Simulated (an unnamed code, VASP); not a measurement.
**One calculation of Sc5Al, two programs**

```
Sc Al
1.0
     5.14325    0.00000    0.00000
    -2.57163    4.45419    0.00000
     0.00000    0.00000    4.70948
Sc Al
5 1
Direct
  0.00000 0.66667 0.00000
  0.66667 0.00000 0.00000
  0.33333 0.33333 0.00000
  0.33333 0.66667 0.50000
  0.66667 0.33333 0.50000
  0.00000 0.00000 0.50000
```

Alike in both runs: task relaxation of cell and atoms; functional PBE; k mesh 6 × 6 × 4; occupations gaussian, width 0.1 eV; no spin polarisation.

|  | VASP | unnamed code |
| --- | --- | --- |
| version | VASP 6.6.1 | unnamed code |
| potentials or method | VASP PAW PBE potentials, release 64 (Sc_sv, Al), cutoff 600 eV | scalar-relativistic, plane waves, PAW |
| valence electrons in the cell | 58 | 58 |

The unnamed code gave:

| Item | Value |
| --- | --- |
| gap on the k mesh at the Fermi level, each at its own relaxed structure (eV) | none |
| relaxed volume (Å³/atom) | 22.75 |
| relaxed cell length with the largest relative difference (Å) | 5.567 |

Problem. Which values does VASP return?

Solution. gap on the k mesh at the Fermi level, each at its own relaxed structure (eV): none; relaxed volume (Å³/atom): 22.83; relaxed cell length with the largest relative difference (Å): 5.577.

A gap of «none» marks a metal or a gap that the smearing closes.

Noted on VASP's run: the volume moved by over 15 %.

Time and hardware:

- unnamed code: 41 s of wall time on 1 thread of an Arm Neoverse V1, started by `dft run input.yaml --threads 1 --pin off --max-ram 2560MiB --backend cpu --events-out ev --progress --plain --runs-dir out`.

Each run was timed once on a shared host, so it is rough. The unnamed code's time covers its whole relaxation, of 5 steps. The unnamed code was a development build.
